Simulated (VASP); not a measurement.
Here is a VASP 6.6.1 calculation.

File POSCAR:

```
NiO2
1.0
    2.8544815884      0.0000000000      0.0000000000
   -1.4272407942      2.4720535702      0.0000000000
    0.0000000000      0.0000000000      4.3578917773
Ni O
1 2
Direct
    0.0000000000      0.0000000000      0.5000000000
    0.6666666667      0.3333333333      0.7038965371
    0.3333333333      0.6666666667      0.2961034629
```

The input INCAR.step1:

```
SYSTEM = NiO2
ALGO = Normal
EDIFF = 1E-5
ENCUT = 770
GGA = PE
GGA_COMPAT = .FALSE.
ISMEAR = 0
LASPH = .TRUE.
LCHARG = .FALSE.
LREAL = .FALSE.
LWAVE = .TRUE.
NBANDS = 22
NELM = 120
PREC = Accurate
SIGMA = 0.05
```

File INCAR.step2:

```
SYSTEM = NiO2
ALGO = Normal
EDIFF = 1E-6
ENCUT = 770
GGA_COMPAT = .FALSE.
ISIF = 2
ISMEAR = 0
ISTART = 1
LASPH = .TRUE.
LCHARG = .TRUE.
LELF = .TRUE.
LMIXTAU = .TRUE.
LREAL = .FALSE.
LVHAR = .TRUE.
LWAVE = .FALSE.
METAGGA = R2SCAN
NBANDS = 22
NELM = 120
PREC = Accurate
SIGMA = 0.05
```

File KPOINTS:

```
k-points
0
G
  12 12 8
  0 0 0
```

Potentials or basis: VASP PAW PBE potentials, release 64 (Ni_sv_GW, O).

Run with:

```bash
$ cat potpaw_PBE.64/Ni_sv_GW/POTCAR potpaw_PBE.64/O/POTCAR > POTCAR
$ cp INCAR.step1 INCAR
$ mpirun -np 1 vasp_std > vasp.out
$ cp INCAR.step2 INCAR
$ mpirun -np 1 vasp_std > vasp.out
```

What does it give for the largest force?

0.389 eV/Å.

Estimate the pressure.

-4.5 GPa.

What does it give for the band gap on the k mesh?

1.22 eV (least direct gap 1.42 eV).

Stress tensor (GPa, compression positive):
```
-8.55  0.00  0.00
 0.00 -8.55  0.00
 0.00  0.00  3.62
```

Caveat: the stress differs along the axes, from -9 to 4 GPa; the PAW data sets were made with another functional, which shifts forces and pressure a little; the run has no spin polarisation. A k mesh can miss the band edges.

Run time: the r2SCAN single point behind this (3 atoms in its input) took 8.3 min on one MPI rank of Intel Xeon Platinum 8375C (Ice Lake). The host was shared with other jobs, which can slow a run.
